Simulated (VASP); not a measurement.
Input of a VASP 6.6.1 run:

The input INCAR:

```
SYSTEM = LiSb3
PREC = Accurate
ENCUT = 750
EDIFF = 1E-7
ISMEAR = -1
SIGMA = 0.01
LREAL = .FALSE.
LASPH = .TRUE.
NELM = 120
ALGO = Normal
ISIF = 3
LWAVE = .FALSE.
LCHARG = .FALSE.
GGA = PE
IBRION = 2
NSW = 80
EDIFFG = -0.01
GGA_COMPAT = .FALSE.
NELMIN = 4
```

The input KPOINTS:

```
Automatic mesh
0
G
  4 4 4
  0 0 0
```

POSCAR

```
LiSb3
1.0
    0.0000000000      3.7150000000      3.7150000000
    3.7150000000      0.0000000000      3.7150000000
    3.7150000000      3.7150000000      0.0000000000
Li Sb
1 3
Direct
    0.0000000000      0.0000000000      0.0000000000
    0.5000000000      0.5000000000      0.5000000000
    0.2500000000      0.2500000000      0.2500000000
    0.7500000000      0.7500000000      0.7500000000
```

Potentials or basis: VASP PAW PBE potentials, release 64 (Li_sv, Sb).

Command:

```console
$ cat potpaw_PBE.64/Li_sv/POTCAR potpaw_PBE.64/Sb/POTCAR > POTCAR
$ mpirun -np 1 vasp_std > vasp.out
```

(1) What does it give for the band gap on the k mesh?

Answers

(1) zero (bands 9 and 10 overlap by 3.55 eV).

Caveat: the k points lie up to 0.37 Å⁻¹ apart in the final cell, too coarse for converged energies and pressures of a metal; the relaxation stopped at its first step, so nothing moved; spin-orbit coupling is left out, which moves the levels of the heavy elements.

Timing: the PBE cell relaxation behind this (4 atoms in its input) took 15 s of wall time on one MPI rank of Intel Xeon Platinum 8488C (Sapphire Rapids). The host was shared with other jobs, which can slow a run.
